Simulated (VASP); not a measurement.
A run of VASP 6.6.1:

File POSCAR:

```
P
1.0
    1.6582000000     -5.2944200000      0.0000000000
    1.6582000000      5.2944200000      0.0000000000
    0.0000000000      0.0000000000      4.3793000000
P
4
Direct
    0.8998099866      0.1001900134      0.0827835478
    0.6001900134      0.3998099866      0.5827835478
    0.1001900134      0.8998099866      0.9172164522
    0.3998099866      0.6001900134      0.4172164522
```

File INCAR.step1:

```
ALGO = Normal
EDIFF = 1E-4
ENCUT = 520
GGA = PE
ISMEAR = 0
LASPH = T
LCHARG = F
LREAL = F
LWAVE = T
NBANDS = 18
NELM = 100
PREC = Accurate
SIGMA = 0.01
```

File INCAR.step2:

```
ALGO = Normal
EDIFF = 1E-6
ENCUT = 520
ISIF = 2
ISMEAR = 0
ISTART = 1
LASPH = T
LCHARG = F
LMIXTAU = T
LREAL = F
LWAVE = F
METAGGA = R2SCAN
NBANDS = 18
NELM = 100
PREC = Accurate
SIGMA = 0.01
```

File KPOINTS:

```
k-points
0
Gamma
  12 12 10
```

Potentials or basis: VASP PAW PBE potentials, release 64 (P).

Run with:

```bash
$ cat potpaw_PBE.64/P/POTCAR > POTCAR
$ cp INCAR.step1 INCAR
$ mpirun -np 1 vasp_std > vasp.out
$ cp INCAR.step2 INCAR
$ mpirun -np 1 vasp_std > vasp.out
```

Hardware: 1 thread of Intel(R) Xeon(R) 6975P-C (Granite Rapids), with other jobs on the host.

Q: Estimate the wall time of this run.

A: Run time: 14 min on 1 thread of Intel(R) Xeon(R) 6975P-C (Granite Rapids), on a shared host, peak memory 0.42 GiB. Counts: k points 258.
